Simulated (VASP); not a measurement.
The system is Bi.

```
CELL_PARAMETERS angstrom
3.23838 0.00000 0.00000
0.00000 3.22164 0.00000
-0.08045 0.00000 6.44389
ATOMIC_POSITIONS crystal
Bi 0.45575 0.00000 0.25042
Bi 0.54425 0.00000 0.74958
```

* Program: VASP 6.6.1
* Task: relaxation of cell and atoms
* Functional: PBE
* Potentials or basis: VASP PAW PBE potentials, release 64 (Bi_d)
* Cutoff: 500 eV
* k mesh: 18 × 18 × 10
* Occupations: gaussian, width 0.1 eV
* Spin: no spin polarisation

At the start: pressure 2.2 GPa; volume 33.61 Å³/atom.

Problem. How do energy, volume and symmetry change on relaxing?

Solution. Over 8 steps the energy falls by 9.6 meV/atom and the volume is 35.05 Å³/atom (+4.3 %); space group P2/m (No. 10, to 0.1 Å) before, Pmma (No. 51, to 0.1 Å).

Step by step:
```
step  energy change (eV)  largest force (eV/Å)  pressure (GPa)  volume (Å³)
   1              0.0000                0.0169            2.16        67.23
   2             -0.0139                0.0068           -0.99        71.73
   3             -0.0190                0.0037            0.00        70.13
   4             -0.0190                0.0035           -0.04        70.19
   5             -0.0191                0.0031            0.02        70.11
   6             -0.0191                0.0032            0.07        70.03
   7             -0.0191                0.0034            0.06        70.05
   8             -0.0192                0.0031            0.02        70.09
```

Final structure:
```
CELL_PARAMETERS angstrom
3.27588 0.00000 0.01399
0.00000 3.27278 0.00000
-0.05348 0.00000 6.53731
ATOMIC_POSITIONS crystal
Bi 0.45565 0.00000 0.25025
Bi 0.54435 0.00000 0.74975
```

The PBE cell relaxation behind this (2 atoms in its input) took 28 min of wall time on 4 MPI ranks of virtual AMD Turin. The command was `mpirun -np 4 vasp_std > vasp.out`. The host was shared with other jobs.
